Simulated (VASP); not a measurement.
TiC: single point with PBEsol

System: TiC, a wire with vacuum.

```
Ti C
1.0
     9.90000    0.00000    0.00000
     0.00000    9.30000    0.00000
     0.00000    0.00000    3.04867
Ti C
1 1
Direct
  0.44770 0.50000 0.00000
  0.55230 0.50000 0.50000
```

```yaml
Program: VASP 6.6.1
Task: single point
Functional: PBEsol
Potentials_or_basis: VASP PAW PBE potentials, release 64 (Ti_sv, C_h)
Cutoff: 1000 eV
k_mesh: 1 × 1 × 19
Occupations: gaussian, width 0.05 eV
Spin: collinear spin
Starting_moments: "[1.5, 0.5] μB"
Dipole_correction: no
Further_INCAR_settings: ALGO = Normal; EDIFF = 1e-06; NBANDS = 19
```

| Item | Value |
| --- | --- |
| Largest force | 0.023 eV/Å |
| Net moment | 0.42 μB per cell |
| Site moments | Ti +0.13; C -0.01 μB |
| Valence electrons inside the program's atomic spheres | Ti 10.54; C 1.37 |

Forces in eV/Å, atoms in the order of the input:
```
Ti  -0.023  0.000  0.000
C    0.023  0.000  0.000
```

Levels at points of the mesh, in eV from the Fermi level:
Spin up:
| k point | band 4 | band 5 | band 6 | band 7 | band 8 | band 9 | band 10 | band 11 | band 12 | band 13 |
| --- | --- | --- | --- | --- | --- | --- | --- | --- | --- | --- |
| (0.00, 0.00, 0.00) | -32.85 | -8.98 | -2.65 | -1.69 | -1.45 | -0.55 | 0.41 | 0.69 | 1.67 | 3.49 |
Spin down:
```
           k point  band 6  band 7  band 8  band 9  band 10  band 11
(0.00, 0.00, 0.00)   -2.58   -1.65   -1.41    0.09     0.76     1.12
```

Wall time 7.4 min on 1 thread of Intel(R) Xeon(R) Platinum 8375C CPU @ 2.90GHz (Ice Lake), with other jobs on the host, peak memory 1.1 GiB.

Caveat: a moment this small can come from the mesh or the smearing; the PAW data sets were made with another functional, which shifts forces and pressure a little.
